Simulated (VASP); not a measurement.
Here is a VASP 6.6.1 calculation.

File POSCAR:

```
AlAu
1.0
    3.2239420000      0.0000000000      0.0000000000
    0.0000000000      3.2239420000      0.0000000000
    0.0000000000      0.0000000000      3.2239420000
Al Au
1 1
Direct
    0.0000000000      0.0000000000      0.0000000000
    0.5000000000      0.5000000000      0.5000000000
```

The input INCAR.step1:

```
SYSTEM = AlAu
ALGO = Normal
EDIFF = 1E-5
ENCUT = 550
GGA = PE
GGA_COMPAT = .False.
ISMEAR = 1
LASPH = .True.
LCHARG = .False.
LREAL = .False.
LWAVE = .True.
NBANDS = 14
NELM = 120
PREC = Accurate
SIGMA = 0.05
```

The input INCAR.step2:

```
SYSTEM = AlAu
ALGO = Normal
EDIFF = 1E-6
ENCUT = 550
GGA_COMPAT = .False.
ISIF = 2
ISMEAR = 1
ISTART = 1
LASPH = .True.
LCHARG = .False.
LMIXTAU = .True.
LREAL = .False.
LWAVE = .False.
METAGGA = R2SCAN
NBANDS = 14
NELM = 120
PREC = Accurate
SIGMA = 0.05
```

KPOINTS

```
k-points
0
Gamma
  13 13 13
  0 0 0
```

Potentials or basis: VASP PAW PBE potentials, release 64 (Al, Au).

Command:

```bash
$ cat potpaw_PBE.64/Al/POTCAR potpaw_PBE.64/Au/POTCAR > POTCAR
$ cp INCAR.step1 INCAR
$ mpirun -np 1 vasp_std > vasp.out
$ cp INCAR.step2 INCAR
$ mpirun -np 1 vasp_std > vasp.out
```

(1) Predict the band gap on the k mesh.

(2) Estimate the pressure.

Answers

(1) zero (bands 7 and 8 overlap by 4.08 eV).

(2) -5.0 GPa.

Caveat: the cell stands under tension; the PAW data sets were made with another functional, which shifts forces and pressure a little; spin-orbit coupling is left out, which moves the levels of the heavy elements.

The r2SCAN single point behind this (2 atoms in its input) took 3 min of wall time on one MPI rank of Intel Xeon 8481C. The host was shared with other jobs.
